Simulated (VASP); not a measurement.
Set up this calculation in VASP 6.6.1, as the native input.

```yaml
Task: single point
Functional: PBE
Potentials_or_basis: VASP PAW PBE potentials, release 64 (Nb_sv, N)
Cutoff: 600 eV
k_mesh: 16 × 16 × 16
Occupations: gaussian, width 0.1 eV
Spin: no spin polarisation
Dipole_correction: no
Further_INCAR_settings: ALGO = Normal; EDIFF = 1e-06; NBANDS = 16
```

The structure of NbN lies in POSCAR:

```
NbN
1.0
    0.0000000000      2.2107216780      2.2107216780
    2.2107216780      0.0000000000      2.2107216780
    2.2107216780      2.2107216780      0.0000000000
Nb N
1 1
Direct
    0.0000000000      0.0000000000      0.0000000000
    0.5000000000      0.5000000000      0.5000000000
```

One way to write it, as run:

INCAR

```
SYSTEM = NbN
  PREC = Accurate
  ENCUT = 600
  EDIFF = 1E-6
  ISMEAR = 0
  SIGMA = 0.1
  LREAL = .False.
  LASPH = .True.
  NELM = 120
  ALGO = Normal
  ISIF = 2
  LWAVE = .False.
  LCHARG = .False.
  GGA = PE
  NBANDS = 16
  GGA_COMPAT = .False.
```

KPOINTS

```
Automatic mesh
0
Gamma
  16 16 16
  0 0 0
```

Potentials or basis: VASP PAW PBE potentials, release 64 (Nb_sv, N).

Run with:

```sh
$ cat potpaw_PBE.64/Nb_sv/POTCAR potpaw_PBE.64/N/POTCAR > POTCAR
$ mpirun -np 1 vasp_std > vasp.out
```

It gave:

```yaml
Pressure: -0.7 GPa
Band_gap_on_the_k_mesh: zero (bands 9 and 10 overlap by 3.39 eV)
```

Run time: 70 s on 1 thread of Intel Xeon 8259CL, with other jobs on the host, peak memory 0.2 GiB.
